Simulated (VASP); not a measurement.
# C (C2/m) in VASP: settings compared

Aim: see how the results for C move with the level of theory and the settings. Levels: PBE, PBE+D3(BJ). Tasks: single point.

Everything below comes from runs of VASP 6.6.1. Logs are shortened: lines on timing, memory, paths and dates and some standing lists are left out, and cuts for length are marked.

### 1 The cell of the first run

Symmetry: C2/m, No. 12, monoclinic system. The conventional cell has a = 4.374 Å, b = 2.525 Å, c = 4.374 Å, α = 90.00°, β = 109.47°, γ = 90.00°. Within 2.1 Å of C (site symmetry m) lie 4 C at 1.55 Å. Within 2.1 Å of C (site symmetry m) lie 4 C at 1.55 Å.

### 2 Single point, PBE

INCAR

```
PREC = Accurate
ENCUT = 600
EDIFF = 1E-6
ISMEAR = 0
SIGMA = 0.05
LREAL = False
LASPH = True
NELM = 120
ALGO = Normal
ISIF = 2
LWAVE = False
LCHARG = False
GGA = PE
ISYM = 0
NBANDS = 16
GGA_COMPAT = False
```

KPOINTS

```
regular mesh
0
Gamma
  12 12 10
```

POSCAR

```
C
1.0
    0.0000000000     -1.7857375322     -1.7857375322
   -1.7857375322      0.0000000000     -1.7857375322
    1.7857375322      1.7857375322     -3.5714750644
C
4
Direct
    0.7705754499      0.7397122809      0.7499999882
    0.2294245501      0.2602877191      0.2500000118
    0.3955754499      0.3647122809      0.8749999882
    0.8544245501      0.8852877191      0.3750000118
```

Potentials or basis: VASP PAW PBE potentials, release 64 (C).

The run is started by

```sh
cat potpaw_PBE.64/C/POTCAR > POTCAR
mpirun -np 1 vasp_std > vasp.out
```

OUTCAR:

```text
PREC = Accurate
   ENCUT = 600
   EDIFF = 1E-6
   ISMEAR = 0
   LREAL = False
   LASPH = True
   NELM = 120
   ISIF = 2
   GGA = PE
   ISYM = 0

 ion  position               nearest neighbor table
   1  0.771  0.740  0.750-   3 1.55   3 1.55   3 1.55   4 1.55
   2  0.229  0.260  0.250-   4 1.55   4 1.55   4 1.55   3 1.55
   3  0.396  0.365  0.875-   1 1.55   1 1.55   1 1.55   2 1.55
   4  0.854  0.885  0.375-   2 1.55   2 1.55   2 1.55   1 1.55

IMPORTANT INFORMATION: All symmetrisations will be switched off!
NOSYMM: (Re-)initialisation of all symmetry stuff for point group C_1.

----------------------------------------------------------------------------------------

                                     Primitive cell

  volume of cell :      22.7779

  direct lattice vectors                    reciprocal lattice vectors
     0.000000000 -1.785737532 -1.785737532     0.139998177 -0.419994532 -0.139998177
    -1.785737532  0.000000000 -1.785737532    -0.419994532  0.139998177 -0.139998177
     1.785737532  1.785737532 -3.571475064     0.139998177  0.139998177 -0.139998177

  length of vectors
     2.525414237  2.525414237  4.374145768     0.464321426  0.464321426  0.242483956

  position of ions in fractional coordinates (direct lattice)
     0.770575450  0.739712281  0.749999988
     0.229424550  0.260287719  0.250000012
     0.395575450  0.364712281  0.874999988
     0.854424550  0.885287719  0.375000012

  ion indices of the primitive-cell ions
   primitive index   ion index
                 1           1
                 2           2
                 3           3
                 4           4

----------------------------------------------------------------------------------------

 KPOINTS: regular mesh

Automatic generation of k-mesh.
 Grid dimensions read from file:
 generate k-points for:   12   12   10

 Generating k-lattice:

  Cartesian coordinates                     Fractional coordinates (reciprocal lattice)
     0.011666515 -0.034999544 -0.011666515     0.083333333  0.000000000  0.000000000
    -0.034999544  0.011666515 -0.011666515     0.000000000  0.083333333  0.000000000
     0.013999818  0.013999818 -0.013999818     0.000000000  0.000000000  0.100000000

  Length of vectors
     0.038693452  0.038693452  0.024248396

  Shift w.r.t. Gamma in fractional coordinates (k-lattice)
     0.000000000  0.000000000  0.000000000

 -----------------------------------------------------------------------------
|                                                                             |
|           W    W    AA    RRRRR   N    N  II  N    N   GGGG   !!!           |
|           W    W   A  A   R    R  NN   N  II  NN   N  G    G  !!!           |
|           W    W  A    A  R    R  N N  N  II  N N  N  G       !!!           |
|           W WW W  AAAAAA  RRRRR   N  N N  II  N  N N  G  GGG   !            |
|           WW  WW  A    A  R   R   N   NN  II  N   NN  G    G                |
|           W    W  A    A  R    R  N    N  II  N    N   GGGG   !!!           |
|                                                                             |
|     Your reciprocal lattice and k-lattice belong to different lattice       |
|     classes:                                                                |
|                                                                             |
|        The reciprocal lattice is rhombohedral (trigonal),                   |
|        whereas your k-lattice is base-centered monoclinic.                  |
|                                                                             |
|     Results are often still useful ...                                      |
|                                                                             |
 -----------------------------------------------------------------------------

 WARNING: IBZKPT: internal override: KBLOWUP is changed to .FALSE.
      ... skipping the blow-up phase ...

 Subroutine IBZKPT returns following result:
 ===========================================

 Found    724 irreducible k-points:

 Following reciprocal coordinates:
            Coordinates               Weight
  0.000000  0.000000  0.000000      1.000000
  0.083333  0.000000  0.000000      2.000000
  0.166667  0.000000 -0.000000      2.000000
  0.250000  0.000000 -0.000000      2.000000
  0.333333  0.000000 -0.000000      2.000000
  0.416667  0.000000  0.000000      2.000000
[... 16 lines left out ...]
  0.250000  0.166667 -0.000000      2.000000
  0.333333  0.166667 -0.000000      2.000000
 [... further k-points ...]
   k-points           NKPTS =    724   k-points in BZ     NKDIM =    724   number of bands    NBANDS=     16
   number of dos      NEDOS =    301   number of ions     NIONS =      4
   total plane-waves  NPLWV =  14400
   dimension x,y,z NGX =    20 NGY =   20 NGZ =   36
   dimension x,y,z NGXF=    40 NGYF=   40 NGZF=   72
   ions per type =               4
   NGX,Y,Z   is equivalent  to a cutoff of  13.17, 13.17, 13.68 a.u.
   NGXF,Y,Z  is equivalent  to a cutoff of  26.33, 26.33, 27.36 a.u.
 SYSTEM =  unknown system
   PREC   = accura    normal or accurate (medium, high low for compatibility)
   ISTART =      0    job   : 0-new  1-cont  2-samecut
   ICHARG =      2    charge: 1-file 2-atom 10-const
   ISPIN  =      1    spin polarized calculation?
   LNONCOLLINEAR =      F non collinear calculations
   LSORBIT =      F    spin-orbit coupling
   LASPH  =      T    aspherical Exc in radial PAW
   ENCUT  =  600.0 eV  44.10 Ry    6.64 a.u.   5.04  5.04  8.74*2*pi/ulx,y,z
   NELM   =    120;   NELMIN=  2; NELMDL= -5     # of ELM steps
   EDIFF  = 0.1E-05   stopping-criterion for ELM
   LREAL  =      F    real-space projection
   EDIFFG = 0.1E-04   stopping-criterion for IOM
   NSW    =      0    number of steps for IOM
   IBRION =     -1    ionic relax: 0-MD 1-quasi-New 2-CG
   NFREE  =      0    steps in history (QN), initial steepest desc. (CG)
   ISIF   =      2    stress and relaxation
   ISYM   =      0    0-nonsym 1-usesym 2-fastsym
   POTIM  = 0.5000    time-step for ionic-motion
   TEBEG  =    0.0;   TEEND  =   0.0 temperature during run
   PSTRESS=    0.0 pullay stress
   NELECT =      16.0000    total number of electrons
   NUPDOWN=      -1.0000    fix difference up-down
   EMIN   =  10.00;   EMAX   =-10.00  energy-range for DOS
   EFERMI =   0.00;   METHOD = LEGACY
   ISMEAR =     0;   SIGMA  =   0.05  broadening in eV -4-tet -1-fermi 0-gaus
   EFERMI_NEDOS =   21; number of points for ismear=-14 and -15
   IALGO  =     38    algorithm
   IMIX   =      4    mixing-type and parameters
     AMIX     =   0.40;   BMIX     =  1.00
     AMIX_MAG =   1.60;   BMIX_MAG =  1.00
  volume/ion in A,a.u.               =       5.69        38.43
  Fermi-wavevector in a.u.,A,eV,Ry     =   1.455271  2.750063 28.814604  2.117814
  Thomas-Fermi vector in A             =   2.572325
   LORBIT       =      0    0 simple, 1 ext, 2 COOP (PROOUT), +10 PAW based schemes
   GGA     = PE    functional components
   LHFCALC =     F    Hartree Fock is set to
   AEXX    =    0.0000 exact exchange contribution
   IVDW    =     0    specifies the selected vdW correction
   LEPSILON=     F    determine dielectric tensor
   LRPA    =     F    only Hartree local field effects (RPA)
 non-spin polarized calculation
 Gauss-broadening in eV      SIGMA  =   0.05
  energy-cutoff  :      600.00
  volume of cell :       22.78
 maximum number of plane-waves:       780
   NGX = 11   NGY = 11   NGZ = 17

 number of electron      16.0000001 magnetization

 Free energy of the ion-electron system (eV)
  ---------------------------------------------------
  ext. energy  EPLUGINS =         0.00000000
  ---------------------------------------------------
  free energy    TOTEN  =       -36.32764757 eV

  energy without entropy =      -36.32764757  energy(sigma->0) =      -36.32764757

 E-fermi :   9.9224     XC(G=0): -13.2337

 val. band max:        9.7014791363   @ k =   0.0000   0.0000   0.0000
 cond. band min:      13.8209312982   @ k =  -0.3333   0.0000   0.3000
 fundamental gap:      4.1194521619
 Fermi energy:         9.9224187075

 k-point     1 :       0.0000    0.0000    0.0000
  band No.  band energies     occupation
      1     -11.7507      2.00000
      2      -6.0018      2.00000
      3      -3.6448      2.00000
      4       6.8916      2.00000
      5       6.9021      2.00000
      6       9.6229      2.00000
[... 8 lines left out ...]
     15      22.8666      0.00000
     16      25.3414      0.00000

 k-point     2 :       0.0833    0.0000    0.0000
  band No.  band energies     occupation
      1     -11.5750      2.00000
      2      -5.9027      2.00000
      3      -3.4278      2.00000
      4       6.1128      2.00000
      5       6.6590      2.00000
      6       8.7207      2.00000
[... 8 lines left out ...]
     15      23.0037      0.00000
     16      25.2959      0.00000

 k-point     3 :       0.1667    0.0000   -0.0000
  band No.  band energies     occupation
      1     -11.0493      2.00000
      2      -5.5923      2.00000
      3      -2.8056      2.00000
      4       4.2199      2.00000
      5       6.1039      2.00000
      6       6.7795      2.00000
[... 8 lines left out ...]
     15      23.1010      0.00000
     16      25.0236      0.00000

 k-point     4 :       0.2500    0.0000   -0.0000
  band No.  band energies     occupation
      1     -10.1799      2.00000
      2      -5.0547      2.00000
      3      -1.8714      2.00000
      4       1.9538      2.00000
      5       4.5994      2.00000
      6       5.4886      2.00000
[... 8 lines left out ...]
     15      23.0745      0.00000
     16      24.4392      0.00000

 k-point     5 :       0.3333    0.0000   -0.0000
  band No.  band energies     occupation
      1      -8.9798      2.00000
      2      -4.3504      2.00000
      3      -1.2383      2.00000
      4       0.3315      2.00000
      5       2.4798      2.00000
      6       5.0064      2.00000
[... 8 lines left out ...]
     15      23.3215      0.00000
     16      24.6144      0.00000

 k-point     6 :       0.4167    0.0000    0.0000
  band No.  band energies     occupation
      1      -7.4770      2.00000
      2      -4.2160      2.00000
      3      -2.0103      2.00000
      4       0.4995      2.00000
      5       1.3833      2.00000
      6       4.6797      2.00000
[... 8 lines left out ...]
     15      22.8458      0.00000
     16      24.1325      0.00000
[... 267 lines left out ...]
 k-point    21 :       0.0833    0.1667   -0.0000
  band No.  band energies     occupation
      1     -11.1924      2.00000
      2      -5.9404      2.00000
      3      -2.7174      2.00000
      4       4.9835      2.00000
      5       6.0943      2.00000
      6       7.1959      2.00000
[... 8 lines left out ...]
     15      23.1735      0.00000
     16      24.8882      0.00000

 k-point    22 :       0.1667    0.1667   -0.0000
  band No.  band energies     occupation
      1     -10.9860      2.00000
      2      -6.0180      2.00000
      3      -2.2941      2.00000
      4       4.7013      2.00000
      5       5.7176      2.00000
      6       5.9449      2.00000
[... 8 lines left out ...]
     15      23.5181      0.00000
     16      23.9216      0.00000

 k-point    23 :       0.2500    0.1667   -0.0000
  band No.  band energies     occupation
      1     -10.4325      2.00000
      2      -5.8074      2.00000
      3      -1.5823      2.00000
      4       3.5164      2.00000
      5       4.5458      2.00000
      6       5.0105      2.00000
[... 8 lines left out ...]
     15      23.1209      0.00000
     16      23.6676      0.00000

 k-point    24 :       0.3333    0.1667   -0.0000
  band No.  band energies     occupation
      1      -9.5392      2.00000
      2      -5.3122      2.00000
      3      -0.7310      2.00000
      4       1.9043      2.00000
      5       3.3046      2.00000
      6       4.1081      2.00000
[... 8 lines left out ...]
     15      22.5292      0.00000
     16      24.4727      0.00000

 [... further k-points ...]

------------------------ aborting loop because EDIFF is reached ----------------------------------------

  FORCE on cell =-STRESS in cart. coord.  units (eV):
  Direction    XX          YY          ZZ          XY          YZ          ZX
  --------------------------------------------------------------------------------------
  -------------------------------------------------------------------------------------
  Total        0.0250292     -0.0734302      0.0250176      0.0225910     -0.0226779      0.0146231
  in kB        1.7605386     -5.1650243      1.7597173      1.5890347     -1.5951441      1.0285812
  external PRESSURE =      -0.5482561 kB  Pullay stress =       0.0000000 kB

 VOLUME and BASIS-vectors are now :
 -----------------------------------------------------------------------------
  energy-cutoff  :      600.00
  volume of cell :       22.78
      direct lattice vectors                 reciprocal lattice vectors
     0.000000000 -1.785737532 -1.785737532     0.139998177 -0.419994532 -0.139998177
    -1.785737532  0.000000000 -1.785737532    -0.419994532  0.139998177 -0.139998177
     1.785737532  1.785737532 -3.571475064     0.139998177  0.139998177 -0.139998177

 POSITION                                       TOTAL-FORCE (eV/Angst)
 -----------------------------------------------------------------------------------
      0.01837     -0.03674     -5.37558        -0.250051      0.484144      0.250042
     -0.01837      0.03674     -1.76737         0.234743     -0.484539     -0.234718
      0.91124      0.85613     -4.48271        -0.234743      0.484540      0.234718
     -0.91124     -0.85613     -4.44597         0.250051     -0.484144     -0.250042
 -----------------------------------------------------------------------------------
    total drift:                                0.000000     -0.000000     -0.000000

  FREE ENERGIE OF THE ION-ELECTRON SYSTEM (eV)
  ---------------------------------------------------
  free  energy   TOTEN  =       -36.3276475741 eV

  energy  without entropy=      -36.3276475741  energy(sigma->0) =      -36.32764757
```

Run time: 4.7 min. Hardware: 1 thread of Oxide Virtual Turin-like, shared host; peak memory 0.29 GiB.

Results:

```
Free energy            : -36.3276 eV
Pressure               : -0.1 GPa
Largest force          : 0.600 eV/Å
Band gap on the k mesh : 4.12 eV
```

Forces in eV/Å, atoms in the order of the input:
```
C   -0.250  0.484  0.250
C    0.235 -0.485 -0.235
C   -0.235  0.485  0.235
C    0.250 -0.484 -0.250
```

Stress tensor (GPa, compression positive):
```
 0.18  0.16  0.10
 0.16 -0.52 -0.16
 0.10 -0.16  0.18
```

### 3 Single point, PBE

INCAR

```
SYSTEM = C
PREC = Accurate
ENCUT = 600
EDIFF = 1E-6
ISMEAR = 1
SIGMA = 0.05
LREAL = .FALSE.
LASPH = .TRUE.
NELM = 120
ALGO = Normal
ISIF = 2
LWAVE = .FALSE.
LCHARG = .FALSE.
GGA = PE
ISYM = 0
NBANDS = 16
GGA_COMPAT = .FALSE.
```

KPOINTS

```
Automatic mesh
0
G
  12 12 10
  0 0 0
```

POSCAR

```
C
1.0
    0.0000000000     -1.7857375322     -1.7857375322
   -1.7857375322      0.0000000000     -1.7857375322
    1.7857375322      1.7857375322     -3.5714750644
C
4
Direct
    0.7568584833      0.7465707603      0.7499999961
    0.2431415167      0.2534292397      0.2500000039
    0.3818584833      0.3715707603      0.8749999961
    0.8681415167      0.8784292397      0.3750000039
```

Potentials or basis: VASP PAW PBE potentials, release 64 (C).

The run is started by

```sh
cat potpaw_PBE.64/C/POTCAR > POTCAR
mpirun -np 1 vasp_std > vasp.out
```

Run time: 5 min. Hardware: 1 thread of Oxide Virtual Turin-like, shared host; peak memory 0.29 GiB.

The run converged. Its results:

| Quantity | Value |
| --- | --- |
| Free energy | -36.3751 eV |
| Pressure | 0.0 GPa |
| Largest force | 0.198 eV/Å |
| Band gap on the k mesh | 4.15 eV |

Forces on the atoms (eV/Å):
```
C   -0.081  0.161  0.081
C    0.080 -0.161 -0.080
C   -0.080  0.161  0.080
C    0.081 -0.161 -0.081
```

Levels at points of the mesh, in eV from the valence-band top:
| k point | band 6 | band 7 | band 8 | band 9 | band 10 | band 11 |
| --- | --- | --- | --- | --- | --- | --- |
| (0.00, 0.00, 0.00) | -0.01 | -0.01 | 0.00 | 5.57 | 5.58 | 5.58 |
| (0.50, 0.00, 0.00) | -6.71 | -4.87 | -4.86 | 6.05 | 6.07 | 11.18 |
| (0.00, 0.50, 0.00) | -6.72 | -4.86 | -4.86 | 6.06 | 6.07 | 11.28 |
| (0.50, 0.50, 0.00) | -6.28 | -2.80 | -2.79 | 4.74 | 4.75 | 8.43 |
| (0.00, 0.00, 0.50) | -1.77 | -1.71 | -1.71 | 7.66 | 7.69 | 7.80 |
| (0.50, 0.00, 0.50) | -6.27 | -2.79 | -2.79 | 4.74 | 4.75 | 8.44 |
| (0.00, 0.50, 0.50) | -6.28 | -2.80 | -2.79 | 4.74 | 4.75 | 8.43 |
| (0.50, 0.50, 0.50) | -6.72 | -4.86 | -4.86 | 6.06 | 6.07 | 11.28 |

### 4 Single point, PBE+D3(BJ)

INCAR

```
SYSTEM = C
PREC = Accurate
ENCUT = 600
EDIFF = 1E-6
ISMEAR = 0
SIGMA = 0.05
LREAL = .False.
LASPH = .True.
NELM = 120
ALGO = Normal
ISIF = 2
LWAVE = .False.
LCHARG = .False.
GGA = PE
IVDW = 12
NBANDS = 16
ISYM = 0
GGA_COMPAT = .False.
```

KPOINTS

```
Automatic mesh
0
Gamma
  12 12 10
  0 0 0
```

POSCAR

```
C
1.0
    0.0000000000     -1.7857375322     -1.7857375322
   -1.7857375322      0.0000000000     -1.7857375322
    1.7857375322      1.7857375322     -3.5714750644
C
4
Direct
    0.7637169666      0.7431415206      0.7499999921
    0.2362830334      0.2568584794      0.2500000079
    0.3887169666      0.3681415206      0.8749999921
    0.8612830334      0.8818584794      0.3750000079
```

The run is started by

```sh
cat potpaw_PBE.64/C/POTCAR > POTCAR
mpirun -np 1 vasp_std > vasp.out
```

Wall time 4.4 min (1 thread of Oxide Virtual Turin-like, shared host); peak memory 0.31 GiB.

It converged, with:

```
Free energy                : -37.1195 eV
Pressure                   : -5.3 GPa
Largest force              : 0.398 eV/Å
Band gap on the k mesh     : 4.15 eV
Dispersion energy per atom : -0.191 eV
```

Forces in eV/Å, atoms in the order of the input:
```
C   -0.165  0.323  0.165
C    0.158 -0.323 -0.158
C   -0.158  0.323  0.158
C    0.165 -0.323 -0.165
```

Stress tensor (GPa, compression positive):
```
-5.24  0.07  0.05
 0.07 -5.55 -0.07
 0.05 -0.07 -5.24
```

Levels at points of the mesh, in eV from the valence-band top:
```tsv
k point	band 4	band 5	band 6	band 7	band 8	band 9	band 10	band 11	band 12	band 13
(0.00, 0.00, 0.00)	-2.80	-2.79	-0.04	-0.02	0.00	5.56	5.57	5.57	8.42	8.43
(0.50, 0.00, 0.00)	-10.76	-6.74	-6.69	-4.88	-4.86	6.02	6.07	10.95	11.81	12.73
(0.00, 0.50, 0.00)	-10.76	-6.74	-6.72	-4.87	-4.86	6.04	6.06	11.12	11.55	12.72
(0.50, 0.50, 0.00)	-12.75	-6.29	-6.28	-2.82	-2.79	4.72	4.76	8.41	8.45	8.76
(0.00, 0.00, 0.50)	-6.58	-1.82	-1.82	-1.68	-1.68	7.50	7.60	7.74	7.91	8.20
(0.50, 0.00, 0.50)	-12.74	-6.29	-6.28	-2.81	-2.79	4.69	4.74	8.44	8.44	8.77
(0.00, 0.50, 0.50)	-12.75	-6.29	-6.28	-2.82	-2.79	4.72	4.76	8.41	8.45	8.76
(0.50, 0.50, 0.50)	-10.76	-6.74	-6.72	-4.87	-4.86	6.04	6.06	11.12	11.55	12.72
```

Caveat: the cell stands under tension. PBE gaps usually lie below the measured ones, often by a third to a half.

### 5 Overview

| level | cell | smearing | gap on the mesh (eV) | pressure (GPa) | largest force (eV/Å) |
| --- | --- | --- | --- | --- | --- |
| PBE | as given, atomic positions A | gaussian 0.05 eV | 4.12 | -0.1 | 0.60 |
| PBE | as given, atomic positions B | methfessel-paxton 0.05 eV | 4.15 | 0.0 | 0.20 |
| PBE+D3(BJ) | as given, atomic positions C | gaussian 0.05 eV | 4.15 | -5.3 | 0.40 |

Alike in all rows: task single point; potentials or basis VASP PAW PBE potentials, release 64 (C); no spin polarisation; k mesh 12 × 12 × 10; cutoff (eV) 600.

The pressure there spans -5.3 GPa (PBE+D3(BJ)) to 0.0 GPa (PBE); a positive pressure means that this level wants a larger cell, a negative one a smaller.

Caveats: the cell stands under tension (at least some runs).

Absolute energies hang on the potentials; compare differences alone.
